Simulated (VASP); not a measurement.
# C (P6_3/mmc) in VASP: single point with PBE

Aim: the single point of C with PBE.

All numbers are computed with VASP 6.6.1; they aren't measurements. Logs are shortened: lines on timing, memory, paths and dates and some standing lists are left out, and cuts for length are marked.

## (1) The cell of the first run

It takes space group P6_3/mmc (No. 194, hexagonal). Conventional cell: a = 2.461 Å, b = 2.461 Å, c = 6.842 Å, α = 90.00°, β = 90.00°, γ = 120.00°. Within 1.9 Å of C (site symmetry -6m2) lie 3 C at 1.42 Å. C (site symmetry -6m2) has 3 C at 1.42 Å within 1.9 Å.

## (2) Single point, PBE

File INCAR:

```
SYSTEM = C
ALGO = Normal
EDIFF = 1E-6
ENCUT = 600
GGA = PE
GGA_COMPAT = .False.
ISIF = 2
ISMEAR = 1
LASPH = .True.
LCHARG = .False.
LREAL = .False.
LWAVE = .False.
NBANDS = 16
NELM = 120
PREC = Accurate
SIGMA = 0.1
```

File KPOINTS:

```
k-points
0
Gamma
  12 12 4
  0 0 0
```

File POSCAR:

```
C
1.0
    2.4606288162      0.0000000000      0.0000000000
   -1.2303144081      2.1309670641      0.0000000000
    0.0000000000      0.0000000000      6.8418172461
C
4
Direct
    0.0000000000      0.0000000000      0.0025001183
    0.0000000000      0.0000000000      0.5025001183
    0.3333333333      0.6666666667      0.0024998817
    0.6666666667      0.3333333333      0.5024998817
```

Potentials or basis: VASP PAW PBE potentials, release 64 (C).

The run is started by

```
> cat potpaw_PBE.64/C/POTCAR > POTCAR
> mpirun -np 1 vasp_std > vasp.out
```

OUTCAR:

```text
SYSTEM = C
   EDIFF = 1E-6
   ENCUT = 600
   GGA = PE
   ISIF = 2
   ISMEAR = 1
   LASPH = .True.
   LREAL = .False.
   NELM = 120
   PREC = Accurate

 ion  position               nearest neighbor table
   1  0.000  0.000  0.003-   3 1.42   3 1.42   3 1.42
   2  0.000  0.000  0.503-   4 1.42   4 1.42   4 1.42
   3  0.333  0.667  0.002-   1 1.42   1 1.42   1 1.42
   4  0.667  0.333  0.502-   2 1.42   2 1.42   2 1.42

  LATTYP: Found a hexagonal cell.
 ALAT       =     2.4606288162
 C/A-ratio  =     2.7805157775

  Lattice vectors:

 A1 = (   2.4606288162,   0.0000000000,   0.0000000000)
 A2 = (  -1.2303144081,   2.1309670641,   0.0000000000)
 A3 = (   0.0000000000,   0.0000000000,   6.8418172461)

Analysis of symmetry for initial positions (statically):
=====================================================================
 Subroutine PRICEL returns:
 Original cell was already a primitive cell.

 Routine SETGRP: Setting up the symmetry group for a
 hexagonal supercell.

 Subroutine GETGRP returns: Found 24 space group operations
 (whereof  6 operations were pure point group operations)
 out of a pool of 24 trial point group operations.

The static configuration has the point symmetry C_3v.
 The point group associated with its full space group is D_6h.

Analysis of symmetry for dynamics (positions and initial velocities):
=====================================================================
 Subroutine PRICEL returns:
 Original cell was already a primitive cell.

 Routine SETGRP: Setting up the symmetry group for a
 hexagonal supercell.

 Subroutine GETGRP returns: Found 24 space group operations
 (whereof  6 operations were pure point group operations)
 out of a pool of 24 trial point group operations.

The dynamic configuration has the point symmetry C_3v.
 The point group associated with its full space group is D_6h.

 Subroutine INISYM returns: Found 24 space group operations
 (whereof  6 operations are pure point group operations),
 and found     1 'primitive' translations

----------------------------------------------------------------------------------------

                                     Primitive cell

  volume of cell :      35.8752

  direct lattice vectors                    reciprocal lattice vectors
     2.460628816  0.000000000  0.000000000     0.406400183  0.234635255  0.000000000
    -1.230314408  2.130967064  0.000000000     0.000000000  0.469270510  0.000000000
     0.000000000  0.000000000  6.841817246     0.000000000  0.000000000  0.146159999

  length of vectors
     2.460628816  2.460628816  6.841817246     0.469270510  0.469270510  0.146159999

  position of ions in fractional coordinates (direct lattice)
     0.000000000  0.000000000  0.002500118
     0.000000000  0.000000000  0.502500118
     0.333333333  0.666666667  0.002499882
     0.666666667  0.333333333  0.502499882

  ion indices of the primitive-cell ions
   primitive index   ion index
                 1           1
                 2           2
                 3           3
                 4           4

----------------------------------------------------------------------------------------

 KPOINTS: k-points

Automatic generation of k-mesh.
 Grid dimensions read from file:
 generate k-points for:   12   12    4

 Generating k-lattice:

  Cartesian coordinates                     Fractional coordinates (reciprocal lattice)
     0.033866682  0.019552938  0.000000000     0.083333333  0.000000000  0.000000000
     0.000000000  0.039105876  0.000000000     0.000000000  0.083333333  0.000000000
     0.000000000  0.000000000  0.036540000     0.000000000  0.000000000  0.250000000

  Length of vectors
     0.039105876  0.039105876  0.036540000

  Shift w.r.t. Gamma in fractional coordinates (k-lattice)
     0.000000000  0.000000000  0.000000000

 Subroutine IBZKPT returns following result:
 ===========================================

 Found     57 irreducible k-points:

 Following reciprocal coordinates:
            Coordinates               Weight
  0.000000  0.000000  0.000000      1.000000
  0.083333 -0.000000  0.000000      6.000000
  0.166667 -0.000000  0.000000      6.000000
  0.250000  0.000000  0.000000      6.000000
  0.333333 -0.000000  0.000000      6.000000
  0.416667  0.000000  0.000000      6.000000
[... 16 lines left out ...]
  0.250000  0.000000  0.250000     12.000000
  0.333333 -0.000000  0.250000     12.000000
 [... further k-points ...]
   k-points           NKPTS =     57   k-points in BZ     NKDIM =     57   number of bands    NBANDS=     16
   number of dos      NEDOS =    301   number of ions     NIONS =      4
   total plane-waves  NPLWV =  22400
   dimension x,y,z NGX =    20 NGY =   20 NGZ =   56
   dimension x,y,z NGXF=    40 NGYF=   40 NGZF=  112
   ions per type =               4
   NGX,Y,Z   is equivalent  to a cutoff of  13.51, 13.51, 13.61 a.u.
   NGXF,Y,Z  is equivalent  to a cutoff of  27.02, 27.02, 27.21 a.u.
 SYSTEM =  C
   PREC   = accura    normal or accurate (medium, high low for compatibility)
   ISTART =      0    job   : 0-new  1-cont  2-samecut
   ICHARG =      2    charge: 1-file 2-atom 10-const
   ISPIN  =      1    spin polarized calculation?
   LNONCOLLINEAR =      F non collinear calculations
   LSORBIT =      F    spin-orbit coupling
   LASPH  =      T    aspherical Exc in radial PAW
   ENCUT  =  600.0 eV  44.10 Ry    6.64 a.u.   4.91  4.91 13.66*2*pi/ulx,y,z
   NELM   =    120;   NELMIN=  2; NELMDL= -5     # of ELM steps
   EDIFF  = 0.1E-05   stopping-criterion for ELM
   LREAL  =      F    real-space projection
   EDIFFG = 0.1E-04   stopping-criterion for IOM
   NSW    =      0    number of steps for IOM
   IBRION =     -1    ionic relax: 0-MD 1-quasi-New 2-CG
   NFREE  =      0    steps in history (QN), initial steepest desc. (CG)
   ISIF   =      2    stress and relaxation
   ISYM   =      2    0-nonsym 1-usesym 2-fastsym
   POTIM  = 0.5000    time-step for ionic-motion
   TEBEG  =    0.0;   TEEND  =   0.0 temperature during run
   PSTRESS=    0.0 pullay stress
   NELECT =      16.0000    total number of electrons
   NUPDOWN=      -1.0000    fix difference up-down
   EMIN   =  10.00;   EMAX   =-10.00  energy-range for DOS
   EFERMI =   0.00;   METHOD = LEGACY
   ISMEAR =     1;   SIGMA  =   0.10  broadening in eV -4-tet -1-fermi 0-gaus
   EFERMI_NEDOS =   21; number of points for ismear=-14 and -15
   IALGO  =     38    algorithm
   IMIX   =      4    mixing-type and parameters
     AMIX     =   0.40;   BMIX     =  1.00
     AMIX_MAG =   1.60;   BMIX_MAG =  1.00
  volume/ion in A,a.u.               =       8.97        60.52
  Fermi-wavevector in a.u.,A,eV,Ry     =   1.250787  2.363645 21.285884  1.564468
  Thomas-Fermi vector in A             =   2.384765
   LORBIT       =      0    0 simple, 1 ext, 2 COOP (PROOUT), +10 PAW based schemes
   GGA     = PE    functional components
   LHFCALC =     F    Hartree Fock is set to
   AEXX    =    0.0000 exact exchange contribution
   IVDW    =     0    specifies the selected vdW correction
   LEPSILON=     F    determine dielectric tensor
   LRPA    =     F    only Hartree local field effects (RPA)
 non-spin polarized calculation
 Methfessel and Paxton  Order N= 1 SIGMA  =   0.10
  energy-cutoff  :      600.00
  volume of cell :       35.88
 maximum number of plane-waves:      1224
 NGX is ok and might be reduce to    20

 number of electron      16.0000000 magnetization

 Free energy of the ion-electron system (eV)
  ---------------------------------------------------
  ext. energy  EPLUGINS =         0.00000000
  ---------------------------------------------------
  free energy    TOTEN  =       -36.85881724 eV

  energy without entropy =      -36.85785806  energy(sigma->0) =      -36.85849752

 E-fermi :   4.5363     XC(G=0): -10.1998

 val. band max:        4.5343175641   @ k =   0.3333   0.3333   0.5000
 cond. band min:       4.5368342986   @ k =   0.3333   0.3333   0.2500
 fundamental gap:      0.0025167344
 Fermi energy:         4.5363394443

 k-point     1 :       0.0000    0.0000    0.0000
  band No.  band energies     occupation
      1     -15.1369      2.00000
      2     -14.8801      2.00000
      3      -3.9290      2.00000
      4      -2.1528      2.00000
      5       1.5207      2.00000
      6       1.5207      2.00000
[... 8 lines left out ...]
     15      15.9743      0.00000
     16      16.1546      0.00000

 k-point     2 :       0.0833   -0.0000    0.0000
  band No.  band energies     occupation
      1     -14.9709      2.00000
      2     -14.7167      2.00000
      3      -3.7272      2.00000
      4      -1.9632      2.00000
      5       0.8614      2.00000
      6       0.8890      2.00000
[... 8 lines left out ...]
     15      15.3889      0.00000
     16      15.6037      0.00000

 k-point     3 :       0.1667   -0.0000    0.0000
  band No.  band energies     occupation
      1     -14.4747      2.00000
      2     -14.2282      2.00000
      3      -3.1265      2.00000
      4      -1.4008      2.00000
      5      -0.7954      2.00000
      6      -0.7421      2.00000
[... 8 lines left out ...]
     15      15.4497      0.00000
     16      15.4908      0.00000

 k-point     4 :       0.2500    0.0000    0.0000
  band No.  band energies     occupation
      1     -13.6541      2.00000
      2     -13.4204      2.00000
      3      -2.9164      2.00000
      4      -2.8339      2.00000
      5      -2.1425      2.00000
      6      -0.5144      2.00000
[... 8 lines left out ...]
     15      18.0132      0.00000
     16      18.0508      0.00000

 k-point     5 :       0.3333   -0.0000    0.0000
  band No.  band energies     occupation
      1     -12.5214      2.00000
      2     -12.3055      2.00000
      3      -5.1433      2.00000
      4      -5.0311      2.00000
      5      -1.2530      2.00000
      6      -1.2104      2.00000
[... 8 lines left out ...]
     15      19.5817      0.00000
     16      20.8776      0.00000

 k-point     6 :       0.4167    0.0000    0.0000
  band No.  band energies     occupation
      1     -11.1070      2.00000
      2     -10.9151      2.00000
      3      -7.2651      2.00000
      4      -7.1277      2.00000
      5      -1.7293      2.00000
      6      -1.6845      2.00000
[... 8 lines left out ...]
     15      17.9965      0.00000
     16      20.4452      0.00000
[... 267 lines left out ...]
 k-point    21 :       0.0833   -0.0000    0.2500
  band No.  band energies     occupation
      1     -14.9355      2.00000
      2     -14.7558      2.00000
      3      -3.5050      2.00000
      4      -2.2694      2.00000
      5       0.8654      2.00000
      6       0.8849      2.00000
[... 8 lines left out ...]
     15      15.4173      0.00000
     16      15.5700      0.00000

 k-point    22 :       0.1667   -0.0000    0.2500
  band No.  band energies     occupation
      1     -14.4403      2.00000
      2     -14.2660      2.00000
      3      -2.9085      2.00000
      4      -1.6993      2.00000
      5      -0.7877      2.00000
      6      -0.7499      2.00000
[... 8 lines left out ...]
     15      15.4555      0.00000
     16      15.4845      0.00000

 k-point    23 :       0.2500    0.0000    0.2500
  band No.  band energies     occupation
      1     -13.6214      2.00000
      2     -13.4563      2.00000
      3      -2.9046      2.00000
      4      -2.8462      2.00000
      5      -1.9325      2.00000
      6      -0.7729      2.00000
[... 8 lines left out ...]
     15      18.0183      0.00000
     16      18.0449      0.00000

 k-point    24 :       0.3333   -0.0000    0.2500
  band No.  band energies     occupation
      1     -12.4909      2.00000
      2     -12.3383      2.00000
      3      -5.1272      2.00000
      4      -5.0478      2.00000
      5      -1.2469      2.00000
      6      -1.2167      2.00000
[... 8 lines left out ...]
     15      19.8301      0.00000
     16      20.8893      0.00000

 [... further k-points ...]

------------------------ aborting loop because EDIFF is reached ----------------------------------------

  FORCE on cell =-STRESS in cart. coord.  units (eV):
  Direction    XX          YY          ZZ          XY          YZ          ZX
  --------------------------------------------------------------------------------------
  -------------------------------------------------------------------------------------
  Total        0.6394782      0.6394782      0.5385850      0.0000000      0.0000000      0.0000000
  in kB       28.5589337     28.5589337     24.0530714      0.0000000      0.0000000      0.0000000
  external PRESSURE =      27.0569796 kB  Pullay stress =       0.0000000 kB

 VOLUME and BASIS-vectors are now :
 -----------------------------------------------------------------------------
  energy-cutoff  :      600.00
  volume of cell :       35.88
      direct lattice vectors                 reciprocal lattice vectors
     2.460628816  0.000000000  0.000000000     0.406400183  0.234635255  0.000000000
    -1.230314408  2.130967064  0.000000000     0.000000000  0.469270510  0.000000000
     0.000000000  0.000000000  6.841817246     0.000000000  0.000000000  0.146159999

 POSITION                                       TOTAL-FORCE (eV/Angst)
 -----------------------------------------------------------------------------------
      0.00000      0.00000      0.01711        -0.000000      0.000000      0.000000
      0.00000      0.00000      3.43801         0.000000     -0.000000     -0.000000
     -0.00000      1.42064      0.01710         0.000000      0.000000      0.000000
      1.23031      0.71032      3.43801        -0.000000     -0.000000     -0.000000
 -----------------------------------------------------------------------------------
    total drift:                                0.000000      0.000000      0.001870

  FREE ENERGIE OF THE ION-ELECTRON SYSTEM (eV)
  ---------------------------------------------------
  free  energy   TOTEN  =       -36.8588172421 eV

  energy  without entropy=      -36.8578580610  energy(sigma->0) =      -36.85849752
```

Run time: 31 s. Hardware: 1 thread of Intel Xeon 8481C, shared host; peak memory 0.16 GiB.

What came out:

- Free energy: -36.8588 eV
- Pressure: 2.7 GPa
- Band gap on the k mesh: zero (bands 8 and 9 overlap by 0.01 eV)

Caveat: this functional lacks dispersion, which binds layers or chains, so the pressure and a relaxed spacing across them are unreliable.
